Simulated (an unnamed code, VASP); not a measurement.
## One calculation of In, two programs

```
In
1.0
    -3.00185    3.00185    1.59819
     3.00185   -3.00185    1.59819
     3.00185    3.00185   -1.59819
In
2
Direct
  0.00000 0.00000 0.00000
  0.75000 0.25000 0.50000
```

Alike in both runs: task relaxation of cell and atoms; functional PBE; k mesh 14 × 14 × 14; occupations gaussian, width 0.1 eV; no spin polarisation.

```csv
,VASP,unnamed code
version,VASP 6.6.1,unnamed code
potentials or method,"VASP PAW PBE potentials, release 64 (In_d)","scalar-relativistic, plane waves, PAW"
plane-wave cutoff (eV),600,420
valence electrons in the cell,26,26
```

|  | VASP | unnamed code | unnamed code less VASP |
| --- | --- | --- | --- |
| gap on the k mesh at the Fermi level, each at its own relaxed structure (eV) | none | none | - |
| relaxed volume (Å³/atom) | 28.74 | 28.77 | +0.027 |
| relaxed length of the cell vector where the two differ most in proportion (Å) | 4.536 | 4.539 | +0.0023 |

A gap of «none» marks a metal or a gap that the smearing closes.
